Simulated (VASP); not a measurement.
Input of a VASP 6.6.1 run:

File INCAR:

```
SYSTEM = TmI4
ALGO = Normal ; EDIFF = 1E-6
ENCUT = 500 ; GGA = PE
GGA_COMPAT = .FALSE. ; ISIF = 2
ISMEAR = 0 ; LASPH = .TRUE.
LCHARG = .TRUE. ; LELF = .TRUE.
LMAXMIX = 6 ; LREAL = .FALSE.
LVHAR = .TRUE. ; LWAVE = .FALSE.
NBANDS = 26 ; NELM = 200
PREC = Accurate ; SIGMA = 0.2
```

KPOINTS

```
k-points
0
G
  3 3 4
  0 0 0
```

File POSCAR:

```
TmI4
1.0
    5.0536386909     -5.2080189602      0.0000000000
    5.0536386909      5.2080189602      0.0000000000
    0.0000000000      0.0000000000      4.2411543257
Tm I
1 4
Direct
    0.0000000000      0.0000000000      0.0000000000
    0.7937793255      0.2062206745      0.5000000000
    0.2062206745      0.7937793255      0.5000000000
    0.2898229470      0.2898229470      0.0000000000
    0.7101770530      0.7101770530      0.0000000000
```

Potentials or basis: VASP PAW PBE potentials, release 64 (Tm_3, I), 4f in core.

Run with:

```console
$ cat potpaw_PBE.64/Tm_3/POTCAR potpaw_PBE.64/I/POTCAR > POTCAR
$ mpirun -np 1 vasp_std > vasp.out
```

Question: What does it give for the largest force?

Answer: 0.072 eV/Å.

Question: What does it give for the pressure?

Answer: 0.2 GPa.

Question: What does it give for the band gap on the k mesh?

Answer: Zero (an odd number of electrons rules out a gap without spin polarisation).

Forces on the atoms (eV/Å):
```
Tm   0.000  0.000  0.000
I    0.000 -0.040  0.000
I    0.000  0.040  0.000
I    0.072  0.000  0.000
I   -0.072  0.000  0.000
```

Caveat: the k points lie up to 0.37 Å⁻¹ apart, too coarse for converged energies and pressures of a metal; spin-orbit coupling is left out, which moves the levels of the heavy elements; this functional lacks dispersion, which binds layers or chains, so the pressure and a relaxed spacing across them are unreliable; the 4f electrons are frozen in the core, so they carry no moment and show no levels; an odd number of electrons without spin polarisation forces a metal; a magnetic or distorted state may lie lower; the run has no spin polarisation. Spin polarisation is off, so any magnetic state and its effect on volume and gap are missing.

The PBE single point behind this (5 atoms in its input) took 44 s on one MPI rank of Intel Xeon 6975P-C (Granite Rapids). The host was shared, so the time is rough.
